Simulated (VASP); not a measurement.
# BaTiO3 (P4/mmm) in VASP: a series of runs, part 2 of 2

VASP 6.6.1. The steps go on from the part before.

## Step 3: Single point, PBE (strain -0.040 along x and y, +0.080 along z)

File INCAR:

```
PREC     = Accurate       # precision mode
ENCUT    = 1340           # plane-wave cutoff, eV
EDIFF    = 1E-6           # SCF threshold, eV
ISMEAR   = 0              # smearing method
SIGMA    = 0.05           # smearing width, eV
LREAL    = F              # projectors in reciprocal space
LASPH    = T              # aspherical terms in the spheres
NELM     = 120            # most SCF steps
ALGO     = Normal         # electronic algorithm
ISIF     = 2              # what is computed and relaxed
LWAVE    = F              # write WAVECAR
LCHARG   = F              # write CHGCAR
GGA      = PE             # functional
NBANDS   = 28             # bands
GGA_COMPAT= F
```

File KPOINTS:

```
regular mesh
0
Gamma
  8 8 8
```

File POSCAR:

```
BaTiO3
1.0
    3.8584625870      0.0000000000      0.0000000000
    0.0000000000      3.8584625870      0.0000000000
    0.0000000000      0.0000000000      4.3408238260
Ba Ti O
1 1 3
Direct
    0.0000000000      0.0000000000      0.0000000000
    0.5000000000      0.5000000000      0.5000000000
    0.5000000000      0.5000000000      0.0000000000
    0.5000000000      0.0000000000      0.5000000000
    0.0000000000      0.5000000000      0.5000000000
```

Potentials or basis: VASP PAW PBE potentials, release 64 (Ba_sv, Ti_sv, O_h).

Run with:

```sh
> cat potpaw_PBE.64/Ba_sv/POTCAR potpaw_PBE.64/Ti_sv/POTCAR potpaw_PBE.64/O_h/POTCAR > POTCAR
> mpirun -np 1 vasp_std > vasp.out
```

OUTCAR:

```text
PREC = Accurate
   ENCUT = 1340
   EDIFF = 1E-6
   ISMEAR = 0
   LREAL = F
   LASPH = T
   NELM = 120
   ISIF = 2
   GGA = PE

 ion  position               nearest neighbor table
   1  0.000  0.000  0.000-   3 2.73   3 2.73   3 2.73   3 2.73   5 2.90   4 2.90   5 2.90   5 2.90
                             5 2.90   4 2.90   4 2.90   4 2.90   2 3.49   2 3.49   2 3.49   2 3.49
   2  0.500  0.500  0.500-   4 1.93   5 1.93   4 1.93   5 1.93   3 2.17   3 2.17   1 3.49   1 3.49
                             1 3.49   1 3.49   1 3.49   1 3.49   1 3.49   1 3.49
   3  0.500  0.500  0.000-   2 2.17   2 2.17   1 2.73   1 2.73   1 2.73   1 2.73
   4  0.500  0.000  0.500-   2 1.93   2 1.93   1 2.90   1 2.90   1 2.90   1 2.90
   5  0.000  0.500  0.500-   2 1.93   2 1.93   1 2.90   1 2.90   1 2.90   1 2.90

  LATTYP: Found a simple tetragonal cell.
 ALAT       =     3.8584625870
 C/A-ratio  =     1.1250138438

  Lattice vectors:

 A1 = (   3.8584625870,   0.0000000000,   0.0000000000)
 A2 = (   0.0000000000,   3.8584625870,   0.0000000000)
 A3 = (   0.0000000000,   0.0000000000,   4.3408238260)

Analysis of symmetry for initial positions (statically):
=====================================================================
 Subroutine PRICEL returns:
 Original cell was already a primitive cell.

 Routine SETGRP: Setting up the symmetry group for a
 simple tetragonal supercell.

 Subroutine GETGRP returns: Found 16 space group operations
 (whereof 16 operations were pure point group operations)
 out of a pool of 16 trial point group operations.

The static configuration has the point symmetry D_4h.

Analysis of symmetry for dynamics (positions and initial velocities):
=====================================================================
 Subroutine PRICEL returns:
 Original cell was already a primitive cell.

 Routine SETGRP: Setting up the symmetry group for a
 simple tetragonal supercell.

 Subroutine GETGRP returns: Found 16 space group operations
 (whereof 16 operations were pure point group operations)
 out of a pool of 16 trial point group operations.

The dynamic configuration has the point symmetry D_4h.
[... 128 lines left out ...]
  Thomas-Fermi vector in A             =   2.518650
   LORBIT       =      0    0 simple, 1 ext, 2 COOP (PROOUT), +10 PAW based schemes
   GGA     = PE    functional components
   LHFCALC =     F    Hartree Fock is set to
   AEXX    =    0.0000 exact exchange contribution
   IVDW    =     0    specifies the selected vdW correction
   LEPSILON=     F    determine dielectric tensor
   LRPA    =     F    only Hartree local field effects (RPA)
 non-spin polarized calculation
 Gauss-broadening in eV      SIGMA  =   0.05
  energy-cutoff  :     1340.00
  volume of cell :       64.63
 maximum number of plane-waves:      7253
 NGX is ok and might be reduce to    48

 number of electron      40.0000001 magnetization

 Free energy of the ion-electron system (eV)
  ---------------------------------------------------
  ext. energy  EPLUGINS =         0.00000000
  ---------------------------------------------------
  free energy    TOTEN  =       -39.67443754 eV

  energy without entropy =      -39.67443754  energy(sigma->0) =      -39.67443754

 E-fermi :   4.6998     XC(G=0): -11.2124

 val. band max:        4.3039903439   @ k =   0.5000   0.5000   0.5000
 cond. band min:       5.8270006146   @ k =   0.0000   0.0000   0.0000
 fundamental gap:      1.5230102707
 Fermi energy:         4.6997905153

 k-point     1 :       0.0000    0.0000    0.0000
  band No.  band energies     occupation
      1     -52.4939      2.00000
      2     -28.7207      2.00000
      3     -28.7207      2.00000
      4     -28.7117      2.00000
      5     -20.7057      2.00000
      6     -12.9829      2.00000
[... 733 lines left out ...]
     27      12.1927      0.00000
     28      12.8268      0.00000

 [... further k-points ...]

------------------------ aborting loop because EDIFF is reached ----------------------------------------

  FORCE on cell =-STRESS in cart. coord.  units (eV):
  Direction    XX          YY          ZZ          XY          YZ          ZX
  --------------------------------------------------------------------------------------
  -------------------------------------------------------------------------------------
  Total        5.0163135      5.0163135     -3.2217013      0.0000000      0.0000000      0.0000000
  in kB      124.3639487    124.3639487    -79.8721017      0.0000000      0.0000000      0.0000000
  external PRESSURE =      56.2852653 kB  Pullay stress =       0.0000000 kB

 VOLUME and BASIS-vectors are now :
 -----------------------------------------------------------------------------
  energy-cutoff  :     1340.00
  volume of cell :       64.63
      direct lattice vectors                 reciprocal lattice vectors
     3.858462587  0.000000000  0.000000000     0.259170583  0.000000000  0.000000000
     0.000000000  3.858462587  0.000000000     0.000000000  0.259170583  0.000000000
     0.000000000  0.000000000  4.340823826     0.000000000  0.000000000  0.230371017

 POSITION                                       TOTAL-FORCE (eV/Angst)
 -----------------------------------------------------------------------------------
      0.00000      0.00000      0.00000         0.000000      0.000000      0.000000
      1.92923      1.92923      2.17041         0.000000      0.000000      0.000000
      1.92923      1.92923      0.00000         0.000000      0.000000      0.000000
      1.92923      0.00000      2.17041         0.000000      0.000000      0.000000
      0.00000      1.92923      2.17041         0.000000      0.000000      0.000000
 -----------------------------------------------------------------------------------
    total drift:                                0.000000     -0.000000     -0.000000

  FREE ENERGIE OF THE ION-ELECTRON SYSTEM (eV)
  ---------------------------------------------------
  free  energy   TOTEN  =       -39.6744375414 eV

  energy  without entropy=      -39.6744375414  energy(sigma->0) =      -39.67443754
```

stdout:

```text
POSCAR found type information on POSCAR BaTiO
 POSCAR found :  3 types and       5 ions
 scaLAPACK will be used
 LDA part: xc-table for (Slater+PW92), standard interpolation
 POSCAR, INCAR and KPOINTS ok, starting setup
 FFT: planning ... GRIDC
 FFT: planning ... GRID_SOFT
 FFT: planning ... GRID
 WAVECAR not read
 entering main loop
```

Run time: 11 min. Hardware: 1 thread of Intel Xeon Platinum 8124M at 3.00GHz (Skylake/Cascade Lake), shared host; peak memory 0.75 GiB.

Results:

| Item | Value |
| --- | --- |
| Free energy | -39.6744 eV |
| Pressure | 5.6 GPa |
| Band gap on the k mesh | 1.52 eV (least direct gap 1.77 eV) |

Levels at points of the mesh, in eV from the valence-band top:
```csv
k point,band 17,band 18,band 19,band 20,band 21,band 22,band 23,band 24
"(0.00, 0.00, 0.00)",-1.03,-0.43,-0.25,-0.25,1.52,1.52,1.72,3.18
"(0.50, 0.00, 0.00)",-2.20,-1.92,-1.02,-0.82,1.72,3.36,3.62,3.68
"(0.50, 0.50, 0.00)",-1.81,-0.43,-0.43,-0.04,3.63,3.63,3.84,4.18
"(0.00, 0.00, 0.50)",-1.21,-1.21,-0.79,-0.79,1.80,2.72,2.72,4.20
"(0.50, 0.00, 0.50)",-1.86,-1.45,-1.37,-0.56,2.73,3.68,3.71,4.82
"(0.50, 0.50, 0.50)",-2.50,-0.12,-0.12,0.00,3.93,3.93,4.38,6.14
```

Caveat: the cell differs from its parent crystal (strain -0.040 along x and y, +0.080 along z); the stress differs along the axes, from -8 to 12 GPa; spin-orbit coupling is left out, which moves the levels of the heavy elements.

## Step 4: Single point, PBE (strain -0.040 along x and y, +0.040 along z)

File INCAR:

```
SYSTEM = BaTiO3
PREC = Accurate ; ENCUT = 1340
EDIFF = 1E-6 ; ISMEAR = 0
SIGMA = 0.05 ; LREAL = .False.
LASPH = .True. ; NELM = 120
ALGO = Normal ; ISIF = 2
LWAVE = .False. ; LCHARG = .False.
GGA = PE ; NBANDS = 28
GGA_COMPAT = .False.
```

File KPOINTS:

```
regular mesh
0
Gamma
  8 8 8
  0 0 0
```

POSCAR: that of step 3 with these lines changed.

```diff
@@ -4,3 +4,3 @@
     0.0000000000      3.8584625870      0.0000000000
-    0.0000000000      0.0000000000      4.3408238260
+    0.0000000000      0.0000000000      4.1800525732
 Ba Ti O
```

Run with:

```sh
> cat potpaw_PBE.64/Ba_sv/POTCAR potpaw_PBE.64/Ti_sv/POTCAR potpaw_PBE.64/O_h/POTCAR > POTCAR
> mpirun -np 1 vasp_std > vasp.out
```

It took 7.4 min on 1 thread of Intel Xeon Platinum 8259CL at 2.50GHz (Skylake/Cascade Lake), shared host; peak memory 0.72 GiB.

It converged, with:

- Free energy: -39.7359 eV
- Pressure: 11.1 GPa
- Band gap on the k mesh: 1.65 eV (least direct gap 1.84 eV)

Stress tensor (GPa, compression positive):
```
16.75  0.00  0.00
 0.00 16.75  0.00
 0.00  0.00 -0.17
```

Levels at points of the mesh, in eV from the valence-band top:
| k point | band 18 | band 19 | band 20 | band 21 | band 22 | band 23 |
| --- | --- | --- | --- | --- | --- | --- |
| (0.00, 0.00, 0.00) | -0.32 | -0.19 | -0.19 | 1.65 | 1.65 | 1.79 |
| (0.50, 0.00, 0.00) | -1.98 | -0.92 | -0.80 | 1.85 | 3.75 | 3.78 |
| (0.50, 0.50, 0.00) | -0.53 | -0.53 | -0.05 | 3.77 | 3.77 | 4.28 |
| (0.00, 0.00, 0.50) | -1.42 | -0.76 | -0.76 | 1.91 | 3.09 | 3.09 |
| (0.50, 0.00, 0.50) | -1.25 | -1.21 | -0.40 | 3.11 | 3.79 | 3.91 |
| (0.50, 0.50, 0.50) | -0.11 | -0.11 | 0.00 | 4.18 | 4.18 | 4.52 |

Caveat: the cell differs from its parent crystal (strain -0.040 along x and y, +0.040 along z); the stress differs along the axes, from -0 to 17 GPa; spin-orbit coupling is left out, which moves the levels of the heavy elements.

## Step 5: The runs side by side

| cell | gap on the mesh (eV) | pressure (GPa) |
| --- | --- | --- |
| a = 4.180, b = 4.180, c = 3.859 Å, 5 atoms | 1.50 | -2.9 |
| a = 3.858, b = 3.858, c = 4.341 Å, 5 atoms | 1.52 | 5.6 |
| a = 3.858, b = 3.858, c = 4.180 Å, 5 atoms | 1.65 | 11.1 |

Alike in all rows: task single point; level PBE; potentials or basis VASP PAW PBE potentials, release 64 (Ba_sv, Ti_sv, O_h); no spin polarisation; k mesh 8 × 8 × 8; cutoff (eV) 1340; smearing gaussian 0.05 eV.

Caveats: spin-orbit coupling is left out, which moves the levels of the heavy elements; the stress differs along the axes, from -8 to 7 GPa (at least some runs); the stress differs along the axes, from -8 to 12 GPa (at least some runs); the stress differs along the axes, from -0 to 17 GPa (at least some runs).

Absolute energies hang on the potentials; compare differences alone.
